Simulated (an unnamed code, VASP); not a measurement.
**One calculation of V3Si2, two programs**

```
V Si
1.0
     3.67655    0.00000    0.00000
    -1.83827    3.18398    0.00000
     0.00000    0.00000    5.72011
V Si
3 2
Direct
  0.00000 0.00000 0.00000
  0.33333 0.66667 0.64500
  0.66667 0.33333 0.35500
  0.33333 0.66667 0.24500
  0.66667 0.33333 0.75500
```

Alike in both runs: task single point; functional PBE; k mesh 6 × 6 × 4; occupations gaussian, width 0.1 eV; collinear spin.

```csv
,VASP,unnamed code
version,VASP 6.6.1,unnamed code
potentials or method,"VASP PAW PBE potentials, release 64 (V_sv, Si)","scalar-relativistic, plane waves, PAW"
plane-wave cutoff (eV),520,420
valence electrons in the cell,47,47
```

VASP gave:

```
gap on the k mesh at the Fermi level (eV) : none
rms of the force components (eV/Å)        : 1.343
net moment per atom (μB)                  : 0.00
```

Estimate the unnamed code's values.

gap on the k mesh at the Fermi level (eV): none; rms of the force components (eV/Å): 1.339; net moment per atom (μB): 0.00.

Atom by atom the forces differ by 0.005 eV/Å (rms over components). A gap of «none» marks a metal or a gap that the smearing closes. The functional is the same, so the differences come from potentials, cutoffs and numerics. The unnamed code's warnings: seeded moment not kept.

How long it took:

- unnamed code: 17 s of wall time on 1 thread of an Arm Neoverse V1, started by `dft run input.yaml --threads 1 --pin off --max-ram 2560MiB --backend cpu --events-out ev --progress --plain --runs-dir out`.

Each run was timed once on a host shared with other jobs, which can slow it. A run may also have computed things that aren't shown. The unnamed code was a development build.
